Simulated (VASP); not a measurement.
# Na16H (a cell with a defect) in VASP: single point with PBE

Aim: the single point of Na16H (a cell with a defect) with PBE.

All numbers are computed with VASP 6.6.1; they aren't measurements. Logs are shortened: lines on timing, memory, paths and dates and some standing lists are left out, and cuts for length are marked.

## 1. The cell of the first run

The cell holds a defect, 17 atoms: a = 8.460 Å, b = 8.460 Å, c = 8.460 Å, α = 90.00°, β = 90.00°, γ = 90.00°.

## 2. Single point, PBE

File INCAR:

```
PREC     = Accurate       # precision mode
ENCUT    = 520            # plane-wave cutoff, eV
EDIFF    = 1E-6           # SCF threshold, eV
ISMEAR   = 0              # smearing method
SIGMA    = 0.15           # smearing width, eV
LREAL    = Auto         
LASPH    = T              # aspherical terms in the spheres
NELM     = 100            # most SCF steps
ALGO     = Normal         # electronic algorithm
ISIF     = 2              # what is computed and relaxed
LWAVE    = F              # write WAVECAR
LCHARG   = T              # write CHGCAR
GGA      = PE             # functional
LELF     = T              # ELF
LVHAR    = T            
NBANDS   = 70             # bands
```

File KPOINTS:

```
Automatic mesh
0
Gamma
  2 2 2
```

File POSCAR:

```
Na16H
1.0
    8.4600000000      0.0000000000      0.0000000000
    0.0000000000      8.4600000000      0.0000000000
    0.0000000000      0.0000000000      8.4600000000
Na H
16 1
Direct
   -0.0267463357     -0.0003003546      0.0361130024
    0.5333541371     -0.0001249409      0.0334322695
    0.0160939716      0.4998065012     -0.0040380615
   -0.0302267139     -0.0002111111      0.4688041371
    0.2559952719      0.2469119385      0.2570354610
    0.4908479905      0.4998502364     -0.0099873522
    0.5352472813     -0.0001028369      0.4733514184
    0.7511595745      0.2761276596      0.2523775414
    0.0118339243      0.4998310875      0.5116411348
    0.2560453901      0.7527938534      0.2570241135
    0.2490177305      0.2226299054      0.7502698582
    0.4951081560      0.4998635934      0.5175989362
    0.7513826241      0.7238040189      0.2522749409
    0.7571418440      0.2462033097      0.7551414894
    0.2490387707      0.7770524823      0.7502639480
    0.7571557920      0.7534994090      0.7551238771
    0.7606247045     -0.0000774232      0.2556650118
```

Potentials or basis: VASP PAW PBE potentials, release 64 (Na_pv, H).

Command:

```
$ cat potpaw_PBE.64/Na_pv/POTCAR potpaw_PBE.64/H/POTCAR > POTCAR
$ mpirun -np 1 vasp_std > vasp.out
```

OUTCAR:

```text
PREC = Accurate
   ENCUT = 520
   EDIFF = 1E-6
   ISMEAR = 0
   LREAL = Auto
   LASPH = T
   NELM = 100
   ISIF = 2
   GGA = PE

 ion  position               nearest neighbor table
   1  0.973  1.000  0.036-
   2  0.533  1.000  0.033-
   3  0.016  0.500  0.996-
   4  0.970  1.000  0.469-
   5  0.256  0.247  0.257-
   6  0.491  0.500  0.990-
[... 9 lines left out ...]
  16  0.757  0.753  0.755-
  17  0.761  1.000  0.256-

  LATTYP: Found a simple cubic cell.
 ALAT       =     8.4600000000

  Lattice vectors:

 A1 = (   8.4600000000,   0.0000000000,   0.0000000000)
 A2 = (   0.0000000000,   8.4600000000,   0.0000000000)
 A3 = (   0.0000000000,   0.0000000000,   8.4600000000)

Analysis of symmetry for initial positions (statically):
=====================================================================
 Subroutine PRICEL returns:
 Original cell was already a primitive cell.

 Routine SETGRP: Setting up the symmetry group for a
 simple cubic supercell.

 Subroutine GETGRP returns: Found  1 space group operations
 (whereof  1 operations were pure point group operations)
 out of a pool of 48 trial point group operations.

The static configuration has the point symmetry C_1 .

Analysis of symmetry for dynamics (positions and initial velocities):
=====================================================================
 Subroutine PRICEL returns:
 Original cell was already a primitive cell.

 Routine SETGRP: Setting up the symmetry group for a
 simple cubic supercell.

 Subroutine GETGRP returns: Found  1 space group operations
 (whereof  1 operations were pure point group operations)
 out of a pool of 48 trial point group operations.

The dynamic configuration has the point symmetry C_1 .

 Subroutine INISYM returns: Found  1 space group operations
 (whereof  1 operations are pure point group operations),
 and found     1 'primitive' translations

----------------------------------------------------------------------------------------

                                     Primitive cell

  volume of cell :     605.4957

  direct lattice vectors                    reciprocal lattice vectors
     8.460000000  0.000000000  0.000000000     0.118203310  0.000000000  0.000000000
     0.000000000  8.460000000  0.000000000     0.000000000  0.118203310  0.000000000
     0.000000000  0.000000000  8.460000000     0.000000000  0.000000000  0.118203310

  length of vectors
     8.460000000  8.460000000  8.460000000     0.118203310  0.118203310  0.118203310

  position of ions in fractional coordinates (direct lattice)
     0.973253664  0.999699645  0.036113002
     0.533354137  0.999875059  0.033432269
     0.016093972  0.499806501  0.995961939
     0.969773286  0.999788889  0.468804137
     0.255995272  0.246911938  0.257035461
     0.490847991  0.499850236  0.990012648
[... 9 lines left out ...]
     0.757155792  0.753499409  0.755123877
     0.760624705  0.999922577  0.255665012

  ion indices of the primitive-cell ions
   primitive index   ion index
                 1           1
                 2           2
                 3           3
                 4           4
                 5           5
                 6           6
[... 9 lines left out ...]
                16          16
                17          17

----------------------------------------------------------------------------------------

 KPOINTS: Automatic mesh

Automatic generation of k-mesh.
 Grid dimensions read from file:
 generate k-points for:    2    2    2

 Generating k-lattice:

  Cartesian coordinates                     Fractional coordinates (reciprocal lattice)
     0.059101655  0.000000000  0.000000000     0.500000000  0.000000000  0.000000000
     0.000000000  0.059101655  0.000000000     0.000000000  0.500000000  0.000000000
     0.000000000  0.000000000  0.059101655     0.000000000  0.000000000  0.500000000

  Length of vectors
     0.059101655  0.059101655  0.059101655

  Shift w.r.t. Gamma in fractional coordinates (k-lattice)
     0.000000000  0.000000000  0.000000000

 Subroutine IBZKPT returns following result:
 ===========================================

 Found      8 irreducible k-points:

 Following reciprocal coordinates:
            Coordinates               Weight
  0.000000  0.000000  0.000000      1.000000
  0.500000  0.000000  0.000000      1.000000
  0.000000  0.500000  0.000000      1.000000
  0.000000  0.000000  0.500000      1.000000
  0.500000  0.500000  0.000000      1.000000
  0.000000  0.500000  0.500000      1.000000
  0.500000  0.000000  0.500000      1.000000
  0.500000  0.500000  0.500000      1.000000
   k-points           NKPTS =      8   k-points in BZ     NKDIM =      8   number of bands    NBANDS=     70
   number of dos      NEDOS =    301   number of ions     NIONS =     17
   total plane-waves  NPLWV = 262144
   dimension x,y,z NGX =    64 NGY =   64 NGZ =   64
   dimension x,y,z NGXF=   128 NGYF=  128 NGZF=  128
   ions per type =              16   1
   NGX,Y,Z   is equivalent  to a cutoff of  12.58, 12.58, 12.58 a.u.
   NGXF,Y,Z  is equivalent  to a cutoff of  25.15, 25.15, 25.15 a.u.
 SYSTEM =  unknown system
   PREC   = accura    normal or accurate (medium, high low for compatibility)
   ISTART =      0    job   : 0-new  1-cont  2-samecut
   ICHARG =      2    charge: 1-file 2-atom 10-const
   ISPIN  =      1    spin polarized calculation?
   LNONCOLLINEAR =      F non collinear calculations
   LSORBIT =      F    spin-orbit coupling
   LASPH  =      T    aspherical Exc in radial PAW
   ENCUT  =  520.0 eV  38.22 Ry    6.18 a.u.  15.73 15.73 15.73*2*pi/ulx,y,z
   NELM   =    100;   NELMIN=  2; NELMDL= -5     # of ELM steps
   EDIFF  = 0.1E-05   stopping-criterion for ELM
   LREAL  =      T    real-space projection
   EDIFFG = 0.1E-04   stopping-criterion for IOM
   NSW    =      0    number of steps for IOM
   IBRION =     -1    ionic relax: 0-MD 1-quasi-New 2-CG
   NFREE  =      0    steps in history (QN), initial steepest desc. (CG)
   ISIF   =      2    stress and relaxation
   ISYM   =      2    0-nonsym 1-usesym 2-fastsym
   POTIM  = 0.5000    time-step for ionic-motion
   TEBEG  =    0.0;   TEEND  =   0.0 temperature during run
   PSTRESS=    0.0 pullay stress
   NELECT =     113.0000    total number of electrons
   NUPDOWN=      -1.0000    fix difference up-down
   EMIN   =  10.00;   EMAX   =-10.00  energy-range for DOS
   EFERMI =   0.00;   METHOD = LEGACY
   ISMEAR =     0;   SIGMA  =   0.15  broadening in eV -4-tet -1-fermi 0-gaus
   EFERMI_NEDOS =   21; number of points for ismear=-14 and -15
   IALGO  =     38    algorithm
   IMIX   =      4    mixing-type and parameters
     AMIX     =   0.40;   BMIX     =  1.00
     AMIX_MAG =   1.60;   BMIX_MAG =  1.00
  volume/ion in A,a.u.               =      35.62       240.36
  Fermi-wavevector in a.u.,A,eV,Ry     =   0.935543  1.767921 11.908383  0.875241
  Thomas-Fermi vector in A             =   2.062462
   LORBIT       =      0    0 simple, 1 ext, 2 COOP (PROOUT), +10 PAW based schemes
   GGA     = PE    functional components
   LHFCALC =     F    Hartree Fock is set to
   AEXX    =    0.0000 exact exchange contribution
   IVDW    =     0    specifies the selected vdW correction
   LEPSILON=     F    determine dielectric tensor
   LRPA    =     F    only Hartree local field effects (RPA)
 non-spin polarized calculation
 Gauss-broadening in eV      SIGMA  =   0.15
  energy-cutoff  :      520.00
  volume of cell :      605.50
 maximum number of plane-waves:     16384
 NGX is ok and might be reduce to    64

 number of electron     113.0000023 magnetization

 Free energy of the ion-electron system (eV)
  ---------------------------------------------------
  ext. energy  EPLUGINS =         0.00000000
  ---------------------------------------------------
  free energy    TOTEN  =       -24.02749588 eV

  energy without entropy =      -23.83634153  energy(sigma->0) =      -23.93191870

 E-fermi :   0.1726     XC(G=0):  -6.4735

 val. band max:        0.1332657148   @ k =   0.5000   0.0000   0.5000
 cond. band min:       0.2044637463   @ k =   0.0000   0.5000   0.5000
 fundamental gap:      0.0711980315
 Fermi energy:         0.1726124347

 k-point     1 :       0.0000    0.0000    0.0000
  band No.  band energies     occupation
      1     -24.7709      2.00000
      2     -24.7616      2.00000
      3     -24.7616      2.00000
      4     -24.7615      2.00000
      5     -24.7606      2.00000
      6     -24.7603      2.00000
[... 60 lines left out ...]
     67       1.4871      0.00000
     68       2.4672      0.00000

 k-point     2 :       0.5000    0.0000    0.0000
  band No.  band energies     occupation
      1     -24.7708      2.00000
      2     -24.7616      2.00000
      3     -24.7616      2.00000
      4     -24.7615      2.00000
      5     -24.7605      2.00000
      6     -24.7602      2.00000
[... 60 lines left out ...]
     67       1.9998      0.00000
     68       2.0299      0.00000

 k-point     3 :       0.0000    0.5000    0.0000
  band No.  band energies     occupation
      1     -24.7699      2.00000
      2     -24.7625      2.00000
      3     -24.7615      2.00000
      4     -24.7614      2.00000
      5     -24.7606      2.00000
      6     -24.7604      2.00000
[... 344 lines left out ...]
     67       2.5120      0.00000
     68       2.5511      0.00000

 k-point     8 :       0.5000    0.5000    0.5000
  band No.  band energies     occupation
      1     -24.7699      2.00000
      2     -24.7625      2.00000
      3     -24.7614      2.00000
      4     -24.7613      2.00000
      5     -24.7606      2.00000
      6     -24.7604      2.00000
[... 60 lines left out ...]
     67       2.5116      0.00000
     68       2.5521      0.00000
 [bands above 68 left out]

------------------------ aborting loop because EDIFF is reached ----------------------------------------

  FORCE on cell =-STRESS in cart. coord.  units (eV):
  Direction    XX          YY          ZZ          XY          YZ          ZX
  --------------------------------------------------------------------------------------
  -------------------------------------------------------------------------------------
  Total       -1.0390777     -0.4077620     -1.0160959      0.0011077     -0.0003025      0.0142871
  in kB       -2.7494608     -1.0789624     -2.6886495      0.0029311     -0.0008004      0.0378044
  external PRESSURE =      -2.1723576 kB  Pullay stress =       0.0000000 kB

 VOLUME and BASIS-vectors are now :
 -----------------------------------------------------------------------------
  energy-cutoff  :      520.00
  volume of cell :      605.50
      direct lattice vectors                 reciprocal lattice vectors
     8.460000000  0.000000000  0.000000000     0.118203310  0.000000000  0.000000000
     0.000000000  8.460000000  0.000000000     0.000000000  0.118203310  0.000000000
     0.000000000  0.000000000  8.460000000     0.000000000  0.000000000  0.118203310

 POSITION                                       TOTAL-FORCE (eV/Angst)
 -----------------------------------------------------------------------------------
      8.23373      8.45746      0.30552         0.014178      0.001392     -0.002033
      4.51218      8.45894      0.28284        -0.014624      0.000046     -0.017308
      0.13615      4.22836      8.42584        -0.009421      0.000033      0.006195
      8.20428      8.45821      3.96608         0.015385      0.000674      0.016558
      2.16572      2.08887      2.17452        -0.003138      0.001037     -0.007854
      4.15257      4.22873      8.37551         0.010495      0.000218      0.010890
[... 9 lines left out ...]
      6.40554      6.37461      6.38835        -0.007520     -0.001700     -0.003312
      6.43489      8.45934      2.16293        -0.011010      0.000043     -0.002850
 -----------------------------------------------------------------------------------
    total drift:                               -0.000163      0.000280      0.001333

  FREE ENERGIE OF THE ION-ELECTRON SYSTEM (eV)
  ---------------------------------------------------
  free  energy   TOTEN  =       -24.0274958762 eV

  energy  without entropy=      -23.8363415256  energy(sigma->0) =      -23.93191870
```

It took 13 min on 1 thread of Intel Xeon 8259CL, shared host; peak memory 0.65 GiB.

Results:

```yaml
Free_energy: -24.0275 eV
Pressure: -0.2 GPa
Largest_force: 0.037 eV/Å
Band_gap_on_the_k_mesh: zero (an odd number of electrons rules out a gap without spin polarisation)
```

Forces in eV/Å, atoms in the order of the input:
```
Na   0.014  0.001 -0.002
Na  -0.015  0.000 -0.017
Na  -0.009  0.000  0.006
Na   0.015  0.001  0.017
Na  -0.003  0.001 -0.008
Na   0.010  0.000  0.011
Na  -0.004  0.000  0.020
Na   0.004  0.035 -0.001
Na  -0.006  0.000 -0.007
Na  -0.003 -0.001 -0.008
Na   0.006  0.011  0.005
Na   0.008  0.000 -0.011
Na   0.002 -0.037  0.000
Na  -0.007  0.002 -0.003
Na   0.006 -0.011  0.005
Na  -0.008 -0.002 -0.003
H   -0.011  0.000 -0.003
```

Levels at points of the mesh, in eV from the Fermi level:
```csv
k point,band 54,band 55,band 56,band 57,band 58,band 59
"(0.00, 0.00, 0.00)",-0.98,-0.94,-0.18,0.86,0.87,0.87
"(0.50, 0.00, 0.00)",-0.49,-0.46,-0.44,-0.42,-0.40,0.50
"(0.00, 0.50, 0.00)",-0.47,-0.47,-0.46,-0.46,-0.46,0.65
"(0.00, 0.00, 0.50)",-0.49,-0.46,-0.44,-0.42,-0.40,0.50
"(0.50, 0.50, 0.00)",-0.04,0.03,0.04,0.06,0.07,0.08
"(0.00, 0.50, 0.50)",-0.05,0.03,0.04,0.06,0.07,0.08
"(0.50, 0.00, 0.50)",-0.04,0.04,0.04,0.05,0.05,0.11
"(0.50, 0.50, 0.50)",-1.50,-1.48,-1.41,0.14,2.18,2.22
```

Caveat: the k points lie up to 0.37 Å⁻¹ apart, too coarse for converged energies and pressures of a metal.

The gap in the log of VASP goes by the Fermi energy; the results here count the filled bands.